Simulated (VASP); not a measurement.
Set up this calculation in VASP 6.6.1, as the native input.

```yaml
Task: single point
Functional: LDA
Potentials_or_basis: VASP PAW LDA potentials, release 64 (Mg, O)
Cutoff: 600 eV
k_mesh: 9 × 9 × 9
Occupations: gaussian, width 0.02 eV
Spin: no spin polarisation
Dipole_correction: no
Further_INCAR_settings: ALGO = Normal; EDIFF = 1e-06; NBANDS = 11
```

The structure of MgO lies in POSCAR:

```
MgO
1.0
    0.0332852326      2.0824073653      2.0824073653
    2.0824073653      0.0332852326      2.0824073653
    2.0824073653      2.0824073653      0.0332852326
Mg O
1 1
Direct
    0.0000000000      0.0000000000      0.0000000000
    0.5000000000      0.5000000000      0.5000000000
```

This cell differs from its parent crystal: strained cell.

These files were run (other wordings do the same):

INCAR

```
PREC     = Accurate       # precision mode
ENCUT    = 600            # plane-wave cutoff, eV
EDIFF    = 1E-6           # SCF threshold, eV
ISMEAR   = 0              # smearing method
SIGMA    = 0.02           # smearing width, eV
LREAL    = False          # projectors in reciprocal space
LASPH    = True           # aspherical terms in the spheres
NELM     = 120            # most SCF steps
ALGO     = Normal         # electronic algorithm
ISIF     = 2              # what is computed and relaxed
LWAVE    = False          # write WAVECAR
LCHARG   = True           # write CHGCAR
GGA      = CA             # functional
LELF     = True           # ELF
LVHAR    = True         
NBANDS   = 11             # bands
GGA_COMPAT= False
```

KPOINTS

```
regular mesh
0
Gamma
  9 9 9
```

Potentials or basis: VASP PAW LDA potentials, release 64 (Mg, O).

Run with:

```sh
$ cat potpaw_LDA.64/Mg/POTCAR potpaw_LDA.64/O/POTCAR > POTCAR
$ mpirun -np 1 vasp_std > vasp.out
```

Results of the run:

The pressure is 1.7 GPa. The band gap on the k mesh is 5.17 eV.

Caveat: the cell differs from its parent crystal (strained cell).

Wall time 9.8 s on 1 thread of Intel Xeon 8481C, on a shared host, peak memory 0.14 GiB.
